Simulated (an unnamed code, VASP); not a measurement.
## BP: VASP beside the unnamed code

```
CELL_PARAMETERS angstrom
-0.02269 2.26900 2.26900
2.24631 0.00000 2.24631
2.26900 2.26900 -0.02269
ATOMIC_POSITIONS crystal
B 0.00000 0.00000 0.00000
P 0.75000 0.75000 0.75000
```

Change from the starting cell: strain -0.0200 x Voigt [0, 0, 0, 0, 1, 0], atoms carried along.

Alike in both runs: task single point; functional LDA; k mesh 10 × 10 × 10; occupations gaussian, width 0.05 eV; no spin polarisation.

|  | VASP | unnamed code |
| --- | --- | --- |
| version | VASP 6.6.1 | unnamed code |
| potentials or method | VASP PAW LDA potentials, release 64 (B, P), cutoff 520 eV | scalar-relativistic, plane waves, PAW |
| valence electrons in the cell | 8 | 8 |

The unnamed code gave:

```
gap on the k mesh at the Fermi level (eV)                     : 1.14
least direct gap on the mesh (eV)                             : 3.15
pressure (GPa)                                                : -5.1
traceless stress, the component that is largest in VASP (GPa) : 4.01
rms of the force components (eV/Å)                            : 0.078
```

Problem. Estimate VASP's values.

Solution. gap on the k mesh at the Fermi level (eV): 1.13; least direct gap on the mesh (eV): 3.15; pressure (GPa): -5.2; traceless stress, the component that is largest in VASP (GPa): 4.00; rms of the force components (eV/Å): 0.077.

LDA's correlation is that of Perdew and Zunger in VASP and of Perdew and Wang (1992) in the unnamed code. Atom by atom the forces differ by 0.001 eV/Å (rms over components).

Cost of the runs:

- unnamed code: 2 s of wall time on 1 thread of an Intel Xeon 6975P-C (Granite Rapids), started by `dft run input.yaml --threads 1 --pin off --max-ram 2560MiB --backend cpu --events-out ev --progress --plain --runs-dir out`.

Each run was timed once on a shared host, so it is rough. A time includes anything else that the run computed. The unnamed code was a development build.
